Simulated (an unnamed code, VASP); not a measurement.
## One calculation of SiC, two programs

File INCAR:

```
ALGO = Normal ; EDIFF = 1E-7
EDIFFG = -0.002 ; ENCUT = 520
GGA = PE ; GGA_COMPAT = F
IBRION = 2 ; ISIF = 2
ISMEAR = 0 ; LASPH = T
LCHARG = F ; LREAL = F
LWAVE = F ; NELM = 120
NELMIN = 4 ; NSW = 60
PREC = Accurate ; SIGMA = 0.02
```

The input KPOINTS:

```
k-points
0
Gamma
  10 10 10
```

File POSCAR:

```
SiC
1.0
    0.0035290715      2.2082282071      2.1843430942
    2.2082282071      0.0035290715      2.1843430942
    2.2117572785      2.2117572785      0.0000000000
Si C
1 1
Direct
    0.0005690530      0.0005690530     -0.0005690530
    0.2494309470      0.2494309470      0.2505690530
```

Input for the unnamed code:

```yaml
crystal:
  lattice:
    - [0.0035290715, 2.2082282071, 2.1843430942]
    - [2.2082282071, 0.0035290715, 2.1843430942]
    - [2.2117572785, 2.2117572785, 0.0]
  atoms:
    - { symbol: Si, position: [0.000569053, 0.000569053, -0.000569053] }
    - { symbol: C, position: [0.249430947, 0.249430947, 0.250569053] }
basis:
  ecutwfc: 420
kpoints:
  mp_grid: { grid: [10, 10, 10] }
hamiltonian:
  xc: pbe
  pseudopotentials: { kind: paw, paw: { folder: soft_1 } }
scf:
  occupations: { method: gaussian, width: 0.02 }
output:
  forces: true
  stress: true
  eigenvalues: true
  write_density: true
  write_potential: true
  elf: true
  volumetric_format: npy
relax:
  adjacent_minimum: "off"
  f_tol: 0.002
  max_steps: 40
```

Change from the starting cell: strained cell.

Alike in both runs: task relaxation of the atoms; functional PBE; k mesh 10 × 10 × 10; occupations gaussian, width 0.02 eV; no spin polarisation.

```csv
,VASP,unnamed code
version,VASP 6.6.1,unnamed code
potentials or method,"VASP PAW PBE potentials, release 64 (Si, C)","scalar-relativistic, plane waves, PAW"
plane-wave cutoff (eV),520,420
valence electrons in the cell,8,8
```

|  | VASP | unnamed code | unnamed code less VASP |
| --- | --- | --- | --- |
| gap on the k mesh at the Fermi level, each at its own relaxed structure (eV) | 1.27 | 1.27 | +0.003 |

The unnamed code's warnings: stress scf threshold loose.

Time and hardware:

|  | unnamed code | VASP |
| --- | --- | --- |
| wall time | 3 s | not given |
| run on | 4 threads | 1 core |
| processor | Intel Xeon Platinum 8488C (Sapphire Rapids) | virtual AMD Turin |
| launch command | `dft run input.yaml --threads 4 --pin off --max-ram 10240MiB --backend cpu --events-out ev --progress --plain --runs-dir out` | `mpirun -np 1 vasp_std > vasp.out` |

Each run was timed once on a host shared with other jobs, which can slow it. The unnamed code's time covers its whole relaxation, of 4 steps. The unnamed code was a development build. These times show the scale of the cost.
